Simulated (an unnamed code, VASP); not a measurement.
**Two plane-wave programs on Cs**

Contents of INCAR:

```
  PREC = Accurate
  ENCUT = 500
  EDIFF = 1E-6
  ISMEAR = 0
  SIGMA = 0.05
  LREAL = False
  LASPH = True
  NELM = 120
  ALGO = Normal
  ISIF = 2
  LWAVE = False
  LCHARG = False
  GGA = PS
  NBANDS = 10
  GGA_COMPAT = False
```

Contents of KPOINTS:

```
Automatic mesh
0
Gamma
  12 12 12
```

Contents of POSCAR:

```
Cs
1.0
    0.0000000000      3.5340933758      3.5340933758
    3.5340933758      0.0000000000      3.5340933758
    3.5340933758      3.5340933758      0.0000000000
Cs
1
Direct
    0.0000000000      0.0000000000      0.0000000000
```

Input for the unnamed code:

```yaml
crystal:
  lattice:
    - [0.0, 3.5340933758, 3.5340933758]
    - [3.5340933758, 0.0, 3.5340933758]
    - [3.5340933758, 3.5340933758, 0.0]
  atoms:
    - { symbol: Cs, position: [0.0, 0.0, 0.0] }
basis:
  ecutwfc: 420
  ecutrho_ratio: 4
kpoints:
  mp_grid: { grid: [12, 12, 12] }
hamiltonian:
  xc: pbesol
scf:
  occupations: { method: gaussian, width: 0.05 }
output:
  forces: true
  stress: true
  eigenvalues: true
```

Alike in both runs: task single point; functional PBEsol; k mesh 12 × 12 × 12; occupations gaussian, width 0.05 eV; no spin polarisation.

|  | VASP | unnamed code |
| --- | --- | --- |
| version | VASP 6.6.1 | unnamed code |
| potentials or method | VASP PAW PBE potentials, release 64 (Cs_sv) | scalar-relativistic, plane waves, PAW |
| plane-wave cutoff (eV) | 500 | 420 |
| valence electrons in the cell | 9 | 9 |

|  | VASP | unnamed code | unnamed code less VASP |
| --- | --- | --- | --- |
| gap on the k mesh at the Fermi level (eV) | none | none | - |
| pressure (GPa) | 0.6 | 0.6 | +0.01 |

VASP's potentials were made for PBE, not for PBEsol. A gap of «none» marks a metal or a gap that the smearing closes.

Neither program's run includes spin-orbit coupling.

How long it took:

|  | unnamed code | VASP |
| --- | --- | --- |
| wall time | 6.2 s | not given |
| run on | 1 thread | 1 core |
| processor | Arm Neoverse N1 | AMD EPYC 7R13 |
| launch command | `dft run input.yaml --threads 1 --pin off --max-ram 2560MiB --backend cpu --events-out ev --progress --plain --runs-dir out` | `mpirun -np 1 vasp_std > vasp.out` |

Each run was timed once on a host shared with other jobs, which can slow it. A time includes anything else that the run computed. The unnamed code was a development build. These times show the scale of the cost.
